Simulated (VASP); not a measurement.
Runs of VASP 6.6.1 on Ir. The structure is that of space group Fm-3m (No. 225), or close to it. The cells are those of the table. 

```tsv
potentials or basis	cell	cutoff (eV)	gap on the mesh (eV)	pressure (GPa)
VASP PAW PBE potentials, release 64 (Ir)	a = 2.654, b = 2.654, c = 2.674 Å, angles 59.7, 59.7, 60.5°, 1 atom	520	none	25.4
VASP PAW PBE potentials, release 64 (Ir)	a = 2.633 Å, angles 60.0°, 1 atom	520	none	(c)
VASP PAW PBE potentials, release 64 (Ir)	a = 2.796 Å, angles 60.0°, 1 atom	520	none	-28.5
VASP PAW PBE potentials, release 64 (Ir)	a = 2.695, b = 2.695, c = 2.633 Å, angles 60.8, 60.8, 58.5°, 1 atom	520	none	20.3
VASP PAW PBE potentials, release 64 (Ir)	a = 2.716, b = 2.716, c = 2.633 Å, angles 61.0, 61.0, 58.0°, 1 atom	520	none	12.3
VASP PAW PBE potentials, release 64 (Ir)	a = 2.674 Å, angles 60.0°, 1 atom	520	none	17.7
VASP PAW PBE potentials, release 64 (Ir_sv_GW)	a = 2.695, b = 2.695, c = 2.756 Å, angles 59.3, 59.3, 61.5°, 1 atom	560	none	(d)
VASP PAW PBE potentials, release 64 (Ir)	a = 2.674, b = 2.674, c = 2.715 Å, angles 59.5, 59.5, 61.0°, 1 atom	520	none	(b)
VASP PAW PBE potentials, release 64 (Ir)	a = 2.695, b = 2.695, c = 2.715 Å, angles 59.8, 59.8, 60.5°, 1 atom	520	none	4.4
VASP PAW PBE potentials, release 64 (Ir)	a = 2.695, b = 2.695, c = 2.674 Å, angles 60.3, 60.3, 59.5°, 1 atom	520	none	10.6
VASP PAW PBE potentials, release 64 (Ir)	a = 2.756 Å, angles 60.0°, 1 atom	520	none	(a)
VASP PAW PBE potentials, release 64 (Ir)	a = 2.674, b = 2.674, c = 2.633 Å, angles 60.5, 60.5, 59.0°, 1 atom	520	none	26.3
```

Alike in all rows: task single point; level PBEsol; no spin polarisation; k mesh 22 × 22 × 22; smearing gaussian 0.15 eV.

Task: Estimate the missing entries.

Result: (a) -16.8; (b) 10.7; (c) 42.3; (d) -3.8.

Caveats: the PAW data sets were made with another functional, which shifts forces and pressure a little; spin-orbit coupling is left out, which moves the levels of the heavy elements; the cell stands under pressure (at least some runs); the cell stands under tension (at least some runs); the stress differs along the axes, from 23 to 30 GPa (at least some runs); the stress differs along the axes, from 7 to 27 GPa (at least some runs); the stress differs along the axes, from -5 to 21 GPa (at least some runs).

A k mesh can miss the band edges, and the runs leave out spin-orbit coupling on Ir.

A gap of «none» marks levels without a gap at the run's occupations.

The runs don't all hold the same shells in valence.

Time and hardware: 12 timed runs behind this (PBEsol single point) took 15 s to 2.9 min of wall time each (median 43 s), on one MPI rank of Intel Xeon 6975P-C (Granite Rapids) or Intel Xeon Platinum 8375C (Ice Lake). Launch command: `mpirun -np 1 vasp_std > vasp.out`. The hosts were shared with other jobs.
